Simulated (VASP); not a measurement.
# SrLi7Br8 (a cell with a defect): single point with PBEsol

The system is SrLi7Br8 (a cell with a defect).

```
Br Li Sr
1.0
     0.00000    5.41131    5.41131
     5.41131    0.00000    5.41131
     5.41131    5.41131    0.00000
Br Li Sr
8 7 1
Direct
  0.74621 0.25620 0.24213
  0.24604 0.75518 0.75363
  0.25107 0.75430 0.23785
  0.73974 0.25371 0.75309
  0.25510 0.24349 0.74949
  0.73843 0.75101 0.25165
  0.24862 0.24752 0.25487
  0.75890 0.73977 0.74653
  0.99743 0.99546 0.00220
  0.00310 0.98276 0.51042
  0.49651 0.49843 0.99949
  0.99677 0.50775 0.99873
  0.50547 0.99949 0.51014
  0.50699 0.99866 0.00510
  0.00086 0.49508 0.50538
  0.48364 0.52057 0.48670
```

```yaml
Program: VASP 6.6.1
Task: single point
Functional: PBEsol
Potentials_or_basis: VASP PAW PBE potentials, release 64 (Br, Li_sv, Sr_sv)
Cutoff: 650 eV
k_mesh: 2 × 2 × 2, shifted
Occupations: fermi-dirac, width 0.05 eV
Spin: no spin polarisation
Dipole_correction: no
Charge: 1
Further_INCAR_settings: LREAL = Auto; ALGO = Normal; EDIFF = 1e-06; NBANDS = 58; ISYM = -1; NELECT = 86.0
```

- Largest force: 2.393 eV/Å

Forces in eV/Å, atoms in the order of the input:
```
Br  -1.294  0.194 -0.036
Br   1.447  0.046 -0.058
Br   0.046 -2.391 -0.088
Br  -0.138  1.004  0.042
Br   0.085  0.041 -1.383
Br  -0.030  0.232  2.367
Br   0.029 -0.081 -0.038
Br   0.103 -0.060  0.055
Li   0.091 -0.108  0.057
Li   0.163 -0.198  0.118
Li  -0.091  0.051 -0.046
Li  -0.075  0.115 -0.090
Li  -0.027 -0.099  0.035
Li   0.029 -0.173  0.069
Li  -0.091 -0.008 -0.100
Sr  -0.246  1.436 -0.903
```

Levels at points of the mesh, in eV from the Fermi level:
```tsv
k point	band 39	band 40	band 41	band 42	band 43	band 44	band 45	band 46	band 47	band 48
(0.25, 0.25, 0.25)	-1.67	-1.42	-1.39	-1.21	-1.16	4.33	4.46	4.56	4.64	4.84
```

Run time: 3.3 min on 1 thread of Intel(R) Xeon(R) Platinum 8488C (Sapphire Rapids), on a shared host, peak memory 0.58 GiB.

Caveat: the cell carries a net charge on a neutralising background, which shifts energy and pressure; the cell is charged against a uniform background, so pressure and absolute levels hang on convention; the PAW data sets were made with another functional, which shifts forces and pressure a little.
